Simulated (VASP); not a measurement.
# Al3Pd in VASP: a series of runs, part 3 of 3

VASP 6.6.1. Earlier steps stand in the parts before.

**5. Single point, PBE**

Contents of INCAR:

```
SYSTEM = Al3Pd
PREC = Accurate
ENCUT = 520
EDIFF = 1E-6
ISMEAR = -1
SIGMA = 0.15
LREAL = .FALSE.
LASPH = .TRUE.
NELM = 60
ALGO = Normal
ISIF = 2
LWAVE = .FALSE.
LCHARG = .FALSE.
GGA = PE
NBANDS = 18
```

Contents of KPOINTS:

```
regular mesh
0
G
  6 6 6
  0 0 0
```

Contents of POSCAR:

```
Al3Pd
1.0
    3.9469100000      0.0000000000      0.0000000000
    0.0000000000      3.9469100000      0.0000000000
    0.0000000000      0.0000000000      3.9469100000
Al Pd
3 1
Direct
    0.0000000000      0.5000000000      0.5000000000
    0.5000000000      0.0000000000      0.5000000000
    0.5000000000      0.5126681379      0.0000000000
    0.0000000000      0.0000000000      0.0000000000
```

The run is started by

```bash
$ cat potpaw_PBE.64/Al/POTCAR potpaw_PBE.64/Pd/POTCAR > POTCAR
$ mpirun -np 1 vasp_std > vasp.out
```

Run time: 25 s. Hardware: 1 thread of Intel Xeon 6975P-C (Granite Rapids), shared host; peak memory 0.21 GiB.

Results (log left out):

```yaml
Free_energy: -17.8944 eV
Pressure: 1.3 GPa
Largest_force: 0.234 eV/Å
```

Forces in eV/Å, atoms in the order of the input:
```
Al   0.000 -0.006  0.000
Al   0.000  0.173  0.000
Al   0.000 -0.234  0.000
Pd   0.000  0.067  0.000
```

Levels at points of the mesh, in eV from the Fermi level:
```csv
k point,band 6,band 7,band 8,band 9,band 10,band 11,band 12,band 13
"(0.00, 0.00, 0.00)",-3.72,-2.34,-2.34,-2.34,0.05,1.74,1.74,5.78
"(0.50, 0.00, 0.00)",-3.64,-3.18,0.50,0.50,0.87,1.11,1.11,1.38
"(0.00, 0.50, 0.00)",-3.64,-3.18,0.49,0.50,0.88,1.11,1.12,1.37
"(0.00, 0.00, 0.50)",-3.64,-3.18,0.51,0.51,0.88,1.11,1.11,1.37
"(0.50, 0.50, 0.00)",-4.23,-3.22,-2.83,-2.57,1.07,3.54,3.54,3.99
"(0.00, 0.50, 0.50)",-4.23,-3.22,-2.83,-2.57,1.07,3.53,3.54,3.98
"(0.50, 0.00, 0.50)",-4.23,-3.22,-2.83,-2.57,1.07,3.48,3.54,3.99
"(0.50, 0.50, 0.50)",-3.74,-3.74,-3.20,-3.20,-1.25,-0.71,-0.70,-0.70
```

**6. Single point, PBE**

Contents of INCAR:

```
  ALGO = Normal
  EDIFF = 1E-6
  ENCUT = 520
  GGA = PE
  ISIF = 2
  ISMEAR = -1
  LASPH = True
  LCHARG = True
  LELF = True
  LREAL = False
  LVHAR = True
  LWAVE = False
  NBANDS = 18
  NELM = 100
  PREC = Accurate
  SIGMA = 0.15
```

Contents of KPOINTS:

```
k-points
0
Gamma
  6 6 6
```

Edit POSCAR of step 5 so:

```diff
@@ -10,3 +10,3 @@
     0.5000000000      0.0000000000      0.5000000000
-    0.5000000000      0.5126681379      0.0000000000
+    0.5000000000      0.5253362757      0.0000000000
     0.0000000000      0.0000000000      0.0000000000
```

Potentials or basis: VASP PAW PBE potentials, release 64 (Al, Pd).

The run is started by

```bash
$ cat potpaw_PBE.64/Al/POTCAR potpaw_PBE.64/Pd/POTCAR > POTCAR
$ mpirun -np 1 vasp_std > vasp.out
```

OUTCAR:

```text
EDIFF = 1E-6
   ENCUT = 520
   GGA = PE
   ISIF = 2
   ISMEAR = -1
   LASPH = True
   LREAL = False
   NELM = 100
   PREC = Accurate

 ion  position               nearest neighbor table
   1  0.000  0.500  0.500-   2 2.79   4 2.79   4 2.79   2 2.79   4 2.79   4 2.79   2 2.79   2 2.79
                             3 2.79   3 2.79   3 2.79   3 2.79
   2  0.500  0.000  0.500-   3 2.72   3 2.72   4 2.79   1 2.79   4 2.79   1 2.79   1 2.79   4 2.79
                             4 2.79   1 2.79   3 2.86   3 2.86
   3  0.500  0.525  0.000-   2 2.72   4 2.72   2 2.72   4 2.72   1 2.79   1 2.79   1 2.79   1 2.79
                             2 2.86   4 2.86   2 2.86   4 2.86
   4  0.000  0.000  0.000-   3 2.72   3 2.72   1 2.79   1 2.79   2 2.79   1 2.79   1 2.79   2 2.79
                             2 2.79   2 2.79   3 2.86   3 2.86

  LATTYP: Found a simple cubic cell.
 ALAT       =     3.9469100000

  Lattice vectors:

 A1 = (   3.9469100000,   0.0000000000,   0.0000000000)
 A2 = (   0.0000000000,   3.9469100000,   0.0000000000)
 A3 = (   0.0000000000,   0.0000000000,   3.9469100000)

Analysis of symmetry for initial positions (statically):
=====================================================================
 Subroutine PRICEL returns:
 Original cell was already a primitive cell.

 Routine SETGRP: Setting up the symmetry group for a
 simple cubic supercell.

 Subroutine GETGRP returns: Found  4 space group operations
 (whereof  4 operations were pure point group operations)
 out of a pool of 48 trial point group operations.

The static configuration has the point symmetry C_2v.

Analysis of symmetry for dynamics (positions and initial velocities):
=====================================================================
 Subroutine PRICEL returns:
 Original cell was already a primitive cell.

 Routine SETGRP: Setting up the symmetry group for a
 simple cubic supercell.

 Subroutine GETGRP returns: Found  4 space group operations
 (whereof  4 operations were pure point group operations)
[... 120 lines left out ...]
   EFERMI =   0.00;   METHOD = LEGACY
   ISMEAR =    -1;   SIGMA  =   0.15  broadening in eV -4-tet -1-fermi 0-gaus
   EFERMI_NEDOS =   21; number of points for ismear=-14 and -15
   IALGO  =     38    algorithm
   IMIX   =      4    mixing-type and parameters
     AMIX     =   0.40;   BMIX     =  1.00
     AMIX_MAG =   1.60;   BMIX_MAG =  1.00
  volume/ion in A,a.u.               =      15.37       103.73
  Fermi-wavevector in a.u.,A,eV,Ry     =   1.106799  2.091547 16.667195  1.225004
  Thomas-Fermi vector in A             =   2.243305
   LORBIT       =      0    0 simple, 1 ext, 2 COOP (PROOUT), +10 PAW based schemes
   GGA     = PE    functional components
   LHFCALC =     F    Hartree Fock is set to
   AEXX    =    0.0000 exact exchange contribution
   IVDW    =     0    specifies the selected vdW correction
   LEPSILON=     F    determine dielectric tensor
   LRPA    =     F    only Hartree local field effects (RPA)
 non-spin polarized calculation
  energy-cutoff  :      520.00
  volume of cell :       61.49
 maximum number of plane-waves:      1675
 NGX is ok and might be reduce to    30
   NGX = 15   NGY = 15   NGZ = 15

 number of electron      19.0000003 magnetization

 Free energy of the ion-electron system (eV)
  ---------------------------------------------------
  ext. energy  EPLUGINS =         0.00000000
  ---------------------------------------------------
  free energy    TOTEN  =       -17.87680815 eV

  energy without entropy =      -17.76891954  energy(sigma->0) =      -17.82286385

 E-fermi :   9.3293     XC(G=0): -11.0653

 val. band max:        9.2958076717   @ k =   0.5000   0.3333   0.5000
 cond. band min:       9.3443673038   @ k =   0.3333   0.5000   0.5000
 fundamental gap:      0.0485596322
 Fermi energy:         9.3293011663

 k-point     1 :       0.0000    0.0000    0.0000
  band No.  band energies     occupation
      1      -1.7696      2.00000
      2       4.2334      2.00000
      3       4.2517      2.00000
      4       5.5884      2.00000
      5       5.6015      2.00000
      6       5.6018      2.00000
[... 481 lines left out ...]
      5       4.8804      2.00000
      6       5.5073      2.00000
[... 10 lines left out ...]
     17      16.8995      0.00000
     18      17.9206      0.00000

 [... further k-points ...]
[... 5 lines left out ...]
  --------------------------------------------------------------------------------------
  -------------------------------------------------------------------------------------
  Total        0.5381956      0.5737035      0.5934008      0.0000000      0.0000000      0.0000000
  in kB       14.0242316     14.9494905     15.4627612      0.0000000      0.0000000      0.0000000
  external PRESSURE =      14.8121611 kB  Pullay stress =       0.0000000 kB

 VOLUME and BASIS-vectors are now :
 -----------------------------------------------------------------------------
  energy-cutoff  :      520.00
  volume of cell :       61.49
      direct lattice vectors                 reciprocal lattice vectors
     3.946910000  0.000000000  0.000000000     0.253362757  0.000000000  0.000000000
     0.000000000  3.946910000  0.000000000     0.000000000  0.253362757  0.000000000
     0.000000000  0.000000000  3.946910000     0.000000000  0.000000000  0.253362757

 POSITION                                       TOTAL-FORCE (eV/Angst)
 -----------------------------------------------------------------------------------
      0.00000      1.97345      1.97345         0.000000     -0.012240      0.000000
      1.97345      0.00000      1.97345         0.000000      0.346864      0.000000
      1.97345      2.07345      0.00000         0.000000     -0.471305      0.000000
      0.00000      0.00000      0.00000         0.000000      0.136681      0.000000
 -----------------------------------------------------------------------------------
    total drift:                                0.000000      0.000839      0.000000

  FREE ENERGIE OF THE ION-ELECTRON SYSTEM (eV)
  ---------------------------------------------------
  free  energy   TOTEN  =       -17.8768081528 eV

  energy  without entropy=      -17.7689195413  energy(sigma->0) =      -17.82286385
```

stdout:

```text
POSCAR found type information on POSCAR AlPd
 POSCAR found :  2 types and       4 ions
 scaLAPACK will be used
 LDA part: xc-table for (Slater+PW92), standard interpolation
 POSCAR, INCAR and KPOINTS ok, starting setup
 FFT: planning ... GRIDC
 FFT: planning ... GRID_SOFT
 FFT: planning ... GRID
 WAVECAR not read
 entering main loop
```

Run time: 24 s. Hardware: 1 thread of Intel Xeon 6975P-C (Granite Rapids), shared host; peak memory 0.21 GiB.

What came out:

| Quantity | Value |
| --- | --- |
| Free energy | -17.8768 eV |
| Pressure | 1.5 GPa |
| Largest force | 0.471 eV/Å |

Forces on the atoms (eV/Å):
```
Al   0.000 -0.012  0.000
Al   0.000  0.347  0.000
Al   0.000 -0.471  0.000
Pd   0.000  0.137  0.000
```
